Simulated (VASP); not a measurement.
# Hf (P6_3/mmc) in VASP: single point with PBEsol

Aim: the single point of Hf with PBEsol.

Everything below comes from runs of VASP 6.6.1. Logs are shortened: lines on timing, memory, paths and dates and some standing lists are left out, and cuts for length are marked.

### Step 1. The cell of the first run

It takes space group P6_3/mmc (No. 194, hexagonal). Conventional cell: a = 3.161 Å, b = 3.161 Å, c = 4.996 Å, α = 90.00°, β = 90.00°, γ = 120.00°. Hf (site symmetry -6m2) has 12 Hf at 3.09 to 3.16 Å within 4.1 Å.

### Step 2. Single point, PBEsol

Contents of POSCAR:

```
Hf
1.0
    3.1608287042      0.0000000000      0.0000000000
   -1.5804143521      2.7373579548      0.0000000000
    0.0000000000      0.0000000000      4.9956262742
Hf
2
Direct
    0.3333333333      0.6666666667      0.7500000000
    0.6666666667      0.3333333333      0.2500000000
```

Contents of INCAR.step1:

```
SYSTEM = Hf
PREC     = Accurate       ! precision mode
ENCUT    = 520            ! plane-wave cutoff, eV
EDIFF    = 1E-6           ! SCF threshold, eV
ISMEAR   = 0              ! smearing method
SIGMA    = 0.05           ! smearing width, eV
LREAL    = .FALSE.        ! projectors in reciprocal space
LASPH    = .TRUE.         ! aspherical terms in the spheres
NELM     = 80             ! most SCF steps
ALGO     = Normal         ! electronic algorithm
ISIF     = 2              ! what is computed and relaxed
LWAVE    = .FALSE.        ! write WAVECAR
LCHARG   = .TRUE.         ! write CHGCAR
LMAXMIX  = 4              ! l up to which the mixer works
GGA      = PS             ! functional
NBANDS   = 17             ! bands
```

Contents of KPOINTS.step1:

```
Automatic mesh
0
G
  16 16 8
  0 0 0
```

Contents of INCAR.step2:

```
SYSTEM = Hf
PREC     = Accurate       ! precision mode
ENCUT    = 520            ! plane-wave cutoff, eV
EDIFF    = 1E-6           ! SCF threshold, eV
ISMEAR   = -5             ! smearing method
SIGMA    = 0.05           ! smearing width, eV
LREAL    = .FALSE.        ! projectors in reciprocal space
LASPH    = .TRUE.         ! aspherical terms in the spheres
NELM     = 80             ! most SCF steps
ALGO     = Normal         ! electronic algorithm
ISIF     = 2              ! what is computed and relaxed
LWAVE    = .FALSE.        ! write WAVECAR
LCHARG   = .FALSE.        ! write CHGCAR
LMAXMIX  = 4              ! l up to which the mixer works
GGA      = PS             ! functional
LORBIT   = 11             ! projections on sites
NBANDS   = 17             ! bands
NEDOS    = 2001           ! points of the DOS
ICHARG   = 11             ! starting density
```

Contents of KPOINTS.step2:

```
Automatic mesh
0
G
  24 24 12
  0 0 0
```

Potentials or basis: VASP PAW PBE potentials, release 64 (Hf_pv).

The run is started by

```
$ cat potpaw_PBE.64/Hf_pv/POTCAR > POTCAR
$ cp INCAR.step1 INCAR
$ cp KPOINTS.step1 KPOINTS
$ mpirun -np 1 vasp_std > vasp.out
$ cp INCAR.step2 INCAR
$ cp KPOINTS.step2 KPOINTS
$ mpirun -np 1 vasp_std > vasp.out
```

OUTCAR:

```text
SYSTEM = Hf
   PREC = Accurate
   ENCUT = 520
   EDIFF = 1E-6
   ISMEAR = -5
   LREAL = .FALSE.
   LASPH = .TRUE.
   NELM = 80
   ISIF = 2
   GGA = PS
   LORBIT = 11
   ICHARG = 11

 ion  position               nearest neighbor table
   1  0.333  0.667  0.750-   2 3.09   2 3.09   2 3.09   2 3.09   2 3.09   2 3.09
   2  0.667  0.333  0.250-   1 3.09   1 3.09   1 3.09   1 3.09   1 3.09   1 3.09

  LATTYP: Found a hexagonal cell.
 ALAT       =     3.1608287042
 C/A-ratio  =     1.5804799126

  Lattice vectors:

 A1 = (   3.1608287042,   0.0000000000,   0.0000000000)
 A2 = (  -1.5804143521,   2.7373579548,   0.0000000000)
 A3 = (   0.0000000000,   0.0000000000,   4.9956262742)

Analysis of symmetry for initial positions (statically):
=====================================================================
 Subroutine PRICEL returns:
 Original cell was already a primitive cell.

 Routine SETGRP: Setting up the symmetry group for a
 hexagonal supercell.

 Subroutine GETGRP returns: Found 24 space group operations
 (whereof 12 operations were pure point group operations)
 out of a pool of 24 trial point group operations.

The static configuration has the point symmetry D_3d.
 The point group associated with its full space group is D_6h.

Analysis of symmetry for dynamics (positions and initial velocities):
=====================================================================
 Subroutine PRICEL returns:
 Original cell was already a primitive cell.

 Routine SETGRP: Setting up the symmetry group for a
 hexagonal supercell.

 Subroutine GETGRP returns: Found 24 space group operations
 (whereof 12 operations were pure point group operations)
 out of a pool of 24 trial point group operations.

The dynamic configuration has the point symmetry D_3d.
 The point group associated with its full space group is D_6h.

 Subroutine INISYM returns: Found 24 space group operations
 (whereof 12 operations are pure point group operations),
 and found     1 'primitive' translations

----------------------------------------------------------------------------------------

                                     Primitive cell

  volume of cell :      43.2238

  direct lattice vectors                    reciprocal lattice vectors
     3.160828704  0.000000000  0.000000000     0.316372728  0.182657880  0.000000000
    -1.580414352  2.737357955  0.000000000     0.000000000  0.365315759  0.000000000
     0.000000000  0.000000000  4.995626274     0.000000000  0.000000000  0.200175102

  length of vectors
     3.160828704  3.160828704  4.995626274     0.365315759  0.365315759  0.200175102

  position of ions in fractional coordinates (direct lattice)
     0.333333333  0.666666667  0.750000000
     0.666666667  0.333333333  0.250000000

  ion indices of the primitive-cell ions
   primitive index   ion index
                 1           1
                 2           2

----------------------------------------------------------------------------------------

 KPOINTS: Automatic mesh

Automatic generation of k-mesh.
 Grid dimensions read from file:
 generate k-points for:   24   24   12

 Generating k-lattice:

  Cartesian coordinates                     Fractional coordinates (reciprocal lattice)
     0.013182197  0.007610745  0.000000000     0.041666667  0.000000000  0.000000000
     0.000000000  0.015221490  0.000000000     0.000000000  0.041666667  0.000000000
     0.000000000  0.000000000  0.016681259     0.000000000  0.000000000  0.083333333

  Length of vectors
     0.015221490  0.015221490  0.016681259

  Shift w.r.t. Gamma in fractional coordinates (k-lattice)
     0.000000000  0.000000000  0.000000000

 TETIRR: Found   7014 inequivalent tetrahedra from    41472

 Subroutine IBZKPT returns following result:
 ===========================================

 Found    427 irreducible k-points:

 Following reciprocal coordinates:
            Coordinates               Weight
  0.000000  0.000000  0.000000      1.000000
  0.041667 -0.000000  0.000000      6.000000
  0.083333 -0.000000  0.000000      6.000000
  0.125000  0.000000  0.000000      6.000000
  0.166667 -0.000000  0.000000      6.000000
  0.208333 -0.000000  0.000000      6.000000
[... 16 lines left out ...]
  0.416667  0.041667  0.000000     12.000000
  0.458333  0.041667  0.000000     12.000000
 [... further k-points ...]
   k-points           NKPTS =    427   k-points in BZ     NKDIM =    427   number of bands    NBANDS=     17
   number of dos      NEDOS =   2001   number of ions     NIONS =      2
   total plane-waves  NPLWV =  23040
   dimension x,y,z NGX =    24 NGY =   24 NGZ =   40
   dimension x,y,z NGXF=    48 NGYF=   48 NGZF=   80
   ions per type =               2
   NGX,Y,Z   is equivalent  to a cutoff of  12.62, 12.62, 13.31 a.u.
   NGXF,Y,Z  is equivalent  to a cutoff of  25.25, 25.25, 26.62 a.u.
 SYSTEM =  Hf
   PREC   = accura    normal or accurate (medium, high low for compatibility)
   ISTART =      0    job   : 0-new  1-cont  2-samecut
   ICHARG =     11    charge: 1-file 2-atom 10-const
   ISPIN  =      1    spin polarized calculation?
   LNONCOLLINEAR =      F non collinear calculations
   LSORBIT =      F    spin-orbit coupling
   LASPH  =      T    aspherical Exc in radial PAW
   ENCUT  =  520.0 eV  38.22 Ry    6.18 a.u.   5.88  5.88  9.29*2*pi/ulx,y,z
   NELM   =     80;   NELMIN=  2; NELMDL=  0     # of ELM steps
   EDIFF  = 0.1E-05   stopping-criterion for ELM
   LREAL  =      F    real-space projection
   EDIFFG = 0.1E-04   stopping-criterion for IOM
   NSW    =      0    number of steps for IOM
   IBRION =     -1    ionic relax: 0-MD 1-quasi-New 2-CG
   NFREE  =      0    steps in history (QN), initial steepest desc. (CG)
   ISIF   =      2    stress and relaxation
   ISYM   =      2    0-nonsym 1-usesym 2-fastsym
   POTIM  = 0.5000    time-step for ionic-motion
   TEBEG  =    0.0;   TEEND  =   0.0 temperature during run
   PSTRESS=    0.0 pullay stress
   NELECT =      20.0000    total number of electrons
   NUPDOWN=      -1.0000    fix difference up-down
   EMIN   =  10.00;   EMAX   =-10.00  energy-range for DOS
   EFERMI =   0.00;   METHOD = LEGACY
   ISMEAR =    -5;   SIGMA  =   0.05  broadening in eV -4-tet -1-fermi 0-gaus
   EFERMI_NEDOS =   21; number of points for ismear=-14 and -15
   IALGO  =     38    algorithm
   IMIX   =      4    mixing-type and parameters
     AMIX     =   0.40;   BMIX     =  1.00
     AMIX_MAG =   1.60;   BMIX_MAG =  1.00
  volume/ion in A,a.u.               =      21.61       145.84
  Fermi-wavevector in a.u.,A,eV,Ry     =   1.266224  2.392817 21.814549  1.603324
  Thomas-Fermi vector in A             =   2.399436
   LORBIT       =     11    0 simple, 1 ext, 2 COOP (PROOUT), +10 PAW based schemes
   GGA     = PS    functional components
   LHFCALC =     F    Hartree Fock is set to
   AEXX    =    0.0000 exact exchange contribution
   IVDW    =     0    specifies the selected vdW correction
   LEPSILON=     F    determine dielectric tensor
   LRPA    =     F    only Hartree local field effects (RPA)
 non-spin polarized calculation
 Fermi weights with tetrahedron method with Bloechl corrections
  energy-cutoff  :      520.00
  volume of cell :       43.22
 maximum number of plane-waves:      1194
 NGX is ok and might be reduce to    24

 number of electron      19.9999996 magnetization

 Free energy of the ion-electron system (eV)
  ---------------------------------------------------
  ext. energy  EPLUGINS =         0.00000000
  ---------------------------------------------------
  free energy    TOTEN  =       -21.00677322 eV

  energy without entropy =      -21.00677322  energy(sigma->0) =      -21.00677322

 E-fermi :   5.0151     XC(G=0): -11.5504

 val. band max:        5.0312600421   @ k =   0.1250   0.0000   0.0833
 cond. band min:       4.9729549125   @ k =   0.2500   0.2083   0.5000
 fundamental gap:     -0.0583051296
 Fermi energy:         5.0151000510

 k-point     1 :       0.0000    0.0000    0.0000
  band No.  band energies     occupation
      1     -26.0140      2.00000
      2     -25.1735      2.00000
      3     -25.1735      2.00000
      4     -25.0320      2.00000
      5     -25.0291      2.00000
      6     -25.0291      2.00000
[... 9 lines left out ...]
     16       7.6799      0.00000
     17      10.5104      0.00000

 k-point     2 :       0.0417   -0.0000    0.0000
  band No.  band energies     occupation
      1     -26.0089      2.00000
      2     -25.1845      2.00000
      3     -25.1772      2.00000
      4     -25.0408      2.00000
      5     -25.0343      2.00000
      6     -25.0305      2.00000
[... 9 lines left out ...]
     16       7.6245      0.00000
     17      10.5631      0.00000

 k-point     3 :       0.0833   -0.0000    0.0000
  band No.  band energies     occupation
      1     -25.9938      2.00000
      2     -25.2168      2.00000
      3     -25.1880      2.00000
      4     -25.0749      2.00000
      5     -25.0414      2.00000
      6     -25.0348      2.00000
[... 9 lines left out ...]
     16       7.4729      0.00000
     17      10.7048      0.00000

 k-point     4 :       0.1250    0.0000    0.0000
  band No.  band energies     occupation
      1     -25.9691      2.00000
      2     -25.2683      2.00000
      3     -25.2049      2.00000
      4     -25.1284      2.00000
      5     -25.0531      2.00000
      6     -25.0418      2.00000
[... 9 lines left out ...]
     16       7.4708      0.00000
     17      10.8522      0.00000
[... 343 lines left out ...]
      1     -25.7493      2.00000
      2     -25.6650      2.00000
      3     -25.5908      2.00000
      4     -25.3569      2.00000
      5     -25.2330      2.00000
      6     -25.1248      2.00000
[... 9 lines left out ...]
     16      10.8568      0.00000
     17      11.6317      0.00000

 k-point    23 :       0.4167    0.0417    0.0000
  band No.  band energies     occupation
      1     -25.7904      2.00000
      2     -25.6266      2.00000
      3     -25.6241      2.00000
      4     -25.3700      2.00000
      5     -25.2631      2.00000
      6     -25.1321      2.00000
[... 9 lines left out ...]
     16      11.4768      0.00000
     17      11.6656      0.00000

 k-point    24 :       0.4583    0.0417    0.0000
  band No.  band energies     occupation
      1     -25.8116      2.00000
      2     -25.6451      2.00000
      3     -25.5998      2.00000
      4     -25.3766      2.00000
      5     -25.2818      2.00000
      6     -25.1358      2.00000
[... 9 lines left out ...]
     16      11.6819      0.00000
     17      12.1111      0.00000

 [... further k-points ...]
[... 5 lines left out ...]
  --------------------------------------------------------------------------------------
  -------------------------------------------------------------------------------------
  Total       -0.1036572     -0.1036572     -0.0953283     -0.0000000      0.0000000      0.0000000
  in kB       -3.8422672     -3.8422672     -3.5335385     -0.0000000      0.0000000      0.0000000
  external PRESSURE =      -3.7393576 kB  Pullay stress =       0.0000000 kB

 VOLUME and BASIS-vectors are now :
 -----------------------------------------------------------------------------
  energy-cutoff  :      520.00
  volume of cell :       43.22
      direct lattice vectors                 reciprocal lattice vectors
     3.160828704  0.000000000  0.000000000     0.316372728  0.182657880  0.000000000
    -1.580414352  2.737357955  0.000000000     0.000000000  0.365315759  0.000000000
     0.000000000  0.000000000  4.995626274     0.000000000  0.000000000  0.200175102

 POSITION                                       TOTAL-FORCE (eV/Angst)
 -----------------------------------------------------------------------------------
     -0.00000      1.82491      3.74672         0.000000     -0.000000      0.000000
      1.58041      0.91245      1.24891        -0.000000      0.000000      0.000000
 -----------------------------------------------------------------------------------
    total drift:                                0.000000     -0.000000      0.000000

  FREE ENERGIE OF THE ION-ELECTRON SYSTEM (eV)
  ---------------------------------------------------
  free  energy   TOTEN  =       -21.0067732174 eV

  energy  without entropy=      -21.0067732174  energy(sigma->0) =      -21.00677322

 total charge

# of ion       s       p       d       tot
------------------------------------------
    1        0.401   6.401   1.596   8.399
    2        0.401   6.401   1.596   8.399
--------------------------------------------------
tot          0.803  12.802   3.192  16.797
```

It took 2 min on 1 thread of AMD EPYC 9R45 (Zen 5), shared host; peak memory 0.34 GiB.

Results:

```yaml
Valence_electrons_inside_the_program's_atomic_spheres: Hf 8.40
```

Levels at points of the mesh, in eV from the Fermi level:
| k point | band 6 | band 7 | band 8 | band 9 | band 10 | band 11 | band 12 | band 13 | band 14 | band 15 |
| --- | --- | --- | --- | --- | --- | --- | --- | --- | --- | --- |
| (0.00, 0.00, 0.00) | -30.04 | -7.52 | -3.84 | 0.79 | 1.16 | 1.16 | 1.46 | 2.02 | 2.02 | 2.66 |
| (0.50, 0.00, 0.00) | -30.14 | -3.43 | -2.89 | -2.35 | -0.75 | 0.74 | 0.90 | 1.73 | 6.09 | 6.64 |
| (0.00, 0.00, 0.50) | -30.12 | -5.47 | -5.47 | 0.12 | 0.12 | 1.04 | 1.04 | 1.04 | 1.04 | 4.95 |
| (0.50, 0.00, 0.50) | -30.27 | -3.54 | -3.54 | -1.06 | -1.06 | 1.29 | 1.29 | 2.69 | 2.69 | 6.31 |

Caveat: the PAW data sets were made with another functional, which shifts forces and pressure a little; spin-orbit coupling is left out, which moves the levels of the heavy elements.
